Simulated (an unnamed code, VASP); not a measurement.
**C: VASP beside the unnamed code**

```xyz
2
Lattice="0.0000 2.1172 3.3687 1.2225 0.0000 3.3687 1.2225 2.1172 0.0000" Properties=species:S:1:pos:R:3 pbc="T T T"
C     1.2225    0.7060    3.3687
C     1.2225    3.5283    3.3687
```

Alike in both runs: task relaxation of cell and atoms; functional LDA; k mesh 18 × 18 × 18; occupations gaussian, width 0.02 eV; no spin polarisation.

```csv
,VASP,unnamed code
version,VASP 6.6.1,unnamed code
potentials or method,"VASP PAW LDA potentials, release 64 (C)","scalar-relativistic, plane waves, PAW"
plane-wave cutoff (eV),600,420
valence electrons in the cell,8,8
```

|  | VASP | unnamed code | unnamed code less VASP |
| --- | --- | --- | --- |
| gap on the k mesh at the Fermi level, each at its own relaxed structure (eV) | 0.09 | 0.08 | -0.006 |
| relaxed volume (Å³/atom) | 8.60 | 8.70 | +0.092 |
| relaxed length of the cell vector where the two differ most in proportion (Å) | 3.539 | 3.575 | +0.0361 |

LDA's correlation is that of Perdew and Zunger in VASP and of Perdew and Wang (1992) in the unnamed code.

How long it took:

|  | VASP | unnamed code |
| --- | --- | --- |
| wall time | not given | 35 s |
| run on | 1 core | 2 threads |
| processor | Intel Xeon 8259CL | Intel Xeon at 2.7 GHz |
| launch command | `mpirun -np 1 vasp_std > vasp.out` | `dft run input.yaml --threads 2 --pin off --max-ram 5120MiB --backend cpu --events-out ev --progress --plain --runs-dir out` |

Each run was timed once on a host shared with other jobs, which can slow it. The unnamed code's time covers its whole relaxation, of 6 steps. The unnamed code was a development build.
